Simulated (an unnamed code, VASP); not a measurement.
# Two plane-wave programs on MgO

```
Mg O
1.0
     3.58230    0.00000    0.00000
    -1.79115    3.10236    0.00000
     0.00000    0.00000    3.95936
Mg O
2 2
Cartesian
  1.7911 1.0341 2.9695
  0.0000 2.0682 0.9898
  1.7911 1.0341 0.9898
  0.0000 2.0682 2.9695
```

Alike in both runs: task single point; functional r2SCAN; k mesh 12 × 12 × 6; occupations gaussian, width 0.05 eV; no spin polarisation.

|  | VASP | unnamed code |
| --- | --- | --- |
| version | VASP 6.6.1 | unnamed code |
| potentials or method | VASP PAW PBE potentials, release 64 (Mg, O) | scalar-relativistic, plane waves, PAW |
| plane-wave cutoff (eV) | 520 | 500 |
| valence electrons in the cell | 16 | 32 |

|  | VASP | unnamed code | unnamed code less VASP |
| --- | --- | --- | --- |
| gap on the k mesh at the Fermi level (eV) | 4.16 | 4.16 | +0.008 |
| least direct gap on the mesh (eV) | 4.16 | 4.16 | +0.008 |
| pressure (GPa) | 1.9 | 2.6 | +0.77 |
| traceless stress, the component that is largest in VASP (GPa) | 12.30 | 12.36 | +0.063 |

VASP's potentials were made for PBE, not for r2SCAN. VASP's potentials hold 16 valence electrons a cell and the unnamed code's 32, so a difference there can come from the potentials and not from the codes.

Cost of the runs:

|  | VASP | unnamed code |
| --- | --- | --- |
| wall time | not given | 8.1 s |
| run on | 1 core | 1 thread |
| processor | Intel Xeon 6975P-C (Granite Rapids) | Arm Neoverse V2 |
| launch command | `mpirun -np 1 vasp_std > vasp.out` | `dft run input.yaml --threads 1 --pin off --max-ram 2560MiB --backend cpu --events-out ev --progress --plain --runs-dir out` |

Each time is that of a single run on a shared host, so it is rough. A run may also have computed things that aren't shown. The unnamed code was a development build. These times show the scale of the cost.
